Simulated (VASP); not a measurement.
Here is a VASP 6.6.1 calculation.

INCAR

```
SYSTEM = VN
  ALGO = Normal
  EDIFF = 1E-6
  ENCUT = 600
  GGA = PS
  GGA_COMPAT = .FALSE.
  ISIF = 2
  ISMEAR = 1
  ISPIN = 2
  LASPH = .TRUE.
  LCHARG = .FALSE.
  LMAXMIX = 4
  LORBIT = 11
  LREAL = .FALSE.
  LWAVE = .FALSE.
  MAGMOM = 0.3 0
  NBANDS = 20
  NELM = 200
  PREC = Accurate
  SIGMA = 0.26
```

The input KPOINTS:

```
k-points
0
G
  6 6 6
  0 0 0
```

The input POSCAR:

```
VN
1.0
    0.0000000000      2.0624650000      2.0624650000
    2.0624650000      0.0000000000      2.0624650000
    2.0624650000      2.0624650000      0.0000000000
V N
1 1
Direct
    0.0000000000      0.0000000000      0.0000000000
    0.5000000000      0.5000000000      0.5000000000
```

Potentials or basis: VASP PAW PBE potentials, release 64 (V_sv, N).

The run is started by

```bash
$ cat potpaw_PBE.64/V_sv/POTCAR potpaw_PBE.64/N/POTCAR > POTCAR
$ mpirun -np 1 vasp_std > vasp.out
```

Problem. What does it give for the net moment?

Solution. 0.40 μB per cell.

Problem. What does it give for the site moments?

Solution. V +0.39; N -0.01 μB.

Problem. Estimate the pressure.

Solution. -10.3 GPa.

Caveat: the k points lie up to 0.44 Å⁻¹ apart; a moment this small can come from the mesh or the smearing; the PAW data sets were made with another functional, which shifts forces and pressure a little.

Run time: the PBEsol single point behind this (2 atoms in its input) took 20 s of wall time on one MPI rank of Intel Xeon 8259CL. The host was shared with other jobs.
